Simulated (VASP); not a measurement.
The system is Sn4C.

```
Sn C
1.0
     3.50622    0.00000    0.00000
    -1.75311    3.03648    0.00000
     0.00000    0.00000   10.73902
Sn C
4 1
Direct
  0.33333 0.66667 0.87458
  0.33333 0.66667 0.38461
  0.66667 0.33333 0.12542
  0.66667 0.33333 0.61539
  0.00000 0.00000 0.00000
```

The cell was generated, and may not be a known phase.

```yaml
Program: VASP 6.6.1
Task: relaxation of cell and atoms
Functional: PBE
Potentials_or_basis: VASP PAW PBE potentials, release 64 (Sn_d, C)
Cutoff: 600 eV
k_mesh: 12 × 12 × 4
Occupations: gaussian, width 0.1 eV
Spin: no spin polarisation
```

At the start: pressure 0.2 GPa; volume 22.87 Å³/atom.

Q: How do energy, volume and symmetry change on relaxing?

A: Over 15 steps the energy falls by 3.1 meV/atom and the volume is 22.82 Å³/atom (-0.2 %); space group P-3m1 (No. 164, to 0.1 Å) before and after.

Step by step:
```
step  energy change (eV)  largest force (eV/Å)  pressure (GPa)  volume (Å³)
   1              0.0000                0.1584            0.25       114.33
   2             -0.0077                0.1065           -0.29       114.92
   3             -0.0081                0.1315           -0.46       115.09
   4             -0.0120                0.0875            0.04       114.22
   5             -0.0124                0.0865            0.26       113.84
   6             -0.0140                0.0591            0.12       114.13
   7             -0.0150                0.0287           -0.06       114.51
   8             -0.0151                0.0225           -0.10       114.60
   9             -0.0153                0.0321            0.01       114.33
  10             -0.0154                0.0453            0.14       114.04
  11             -0.0154                0.0406            0.11       114.15
  12             -0.0155                0.0256            0.08       114.14
  13             -0.0156                0.0047            0.05       114.12
  14             -0.0156                0.0027           -0.02       114.11
  15             -0.0156                0.0063            0.03       114.10
```

Final structure:
```xyz
5
Lattice="3.4663 0.0000 0.0000 -1.7331 3.0019 0.0000 0.0000 0.0000 10.9659" Properties=species:S:1:pos:R:3 pbc="T T T"
Sn    0.0000    2.0012    9.5997
Sn    0.0000    2.0012    4.1549
Sn    1.7331    1.0006    1.3662
Sn    1.7331    1.0006    6.8111
C     0.0000    0.0000    0.0000
```

Time and hardware: the PBE cell relaxation behind this (5 atoms in its input) took 1.8 h of wall time on one MPI rank of Intel Xeon 8259CL. Command: `mpirun -np 1 vasp_std > vasp.out`. The host was shared with other jobs.
